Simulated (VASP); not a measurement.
Here is a VASP 6.6.1 calculation.

File POSCAR:

```
CdS
1.0
    0.0000000000      2.7267765870      2.7267765870
    2.7267765870      0.0000000000      2.7267765870
    2.7267765870      2.7267765870      0.0000000000
Cd S
1 1
Direct
    0.0000000000      0.0000000000      0.0000000000
    0.5000000000      0.5000000000      0.5000000000
```

Contents of INCAR.step1:

```
ALGO     = Normal         # electronic algorithm
EDIFF    = 1E-5           # SCF threshold, eV
ENCUT    = 520            # plane-wave cutoff, eV
GGA      = PE             # functional
GGA_COMPAT= False        
ISIF     = 2              # what is computed and relaxed
ISMEAR   = -1             # smearing method
LASPH    = True           # aspherical terms in the spheres
LCHARG   = False          # write CHGCAR
LORBIT   = 11             # projections on sites
LORBMOM  = True         
LREAL    = False          # projectors in reciprocal space
LSORBIT  = True           # spin-orbit coupling
LWAVE    = True           # write WAVECAR
MAGMOM   = 0 0 0 0 0 0    # initial moments
NBANDS   = 30             # bands
NELM     = 150            # most SCF steps
PREC     = Accurate       # precision mode
SIGMA    = 0.02           # smearing width, eV
```

The input INCAR.step2:

```
ALGO     = Normal         # electronic algorithm
EDIFF    = 1E-6           # SCF threshold, eV
ENCUT    = 520            # plane-wave cutoff, eV
GGA      = PE             # functional
GGA_COMPAT= False        
HFSCREEN = 0.2079         # screening, 1/A
ISIF     = 2              # what is computed and relaxed
ISMEAR   = -1             # smearing method
ISTART   = 1            
LASPH    = True           # aspherical terms in the spheres
LCHARG   = False          # write CHGCAR
LHFCALC  = True           # exact exchange
LORBIT   = 11             # projections on sites
LORBMOM  = True         
LREAL    = False          # projectors in reciprocal space
LSORBIT  = True           # spin-orbit coupling
LWAVE    = False          # write WAVECAR
MAGMOM   = 0 0 0 0 0 0    # initial moments
NBANDS   = 30             # bands
NELM     = 150            # most SCF steps
PREC     = Accurate       # precision mode
PRECFOCK = Normal       
SIGMA    = 0.02           # smearing width, eV
```

The input KPOINTS:

```
k-points
0
Gamma
  4 4 4
```

Potentials or basis: VASP PAW PBE potentials, release 64 (Cd, S).

Launch:

```bash
$ cat potpaw_PBE.64/Cd/POTCAR potpaw_PBE.64/S/POTCAR > POTCAR
$ cp INCAR.step1 INCAR
$ mpirun -np 1 vasp_ncl > vasp.out
$ cp INCAR.step2 INCAR
$ mpirun -np 1 vasp_ncl > vasp.out
```

Task: Predict the net moment.

Result: 0.00 μB per cell.

Task: Predict the pressure.

Result: 0.7 GPa.

Moments on the atoms (μB; x, y, z):
```
Cd  0.00 0.00 0.00
S   0.00 0.00 0.00
```

Caveat: the k points lie up to 0.50 Å⁻¹ apart; the structure was generated, so it needn't be the stable form of CdS; the PAW data sets were made with another functional, which shifts forces and pressure a little.

Run time: the HSE06 single point with spin-orbit coupling behind this (2 atoms in its input) took 60 min (wall time) on one MPI rank of AMD EPYC 7R43 (Zen 3). The host was shared, so the time is rough.
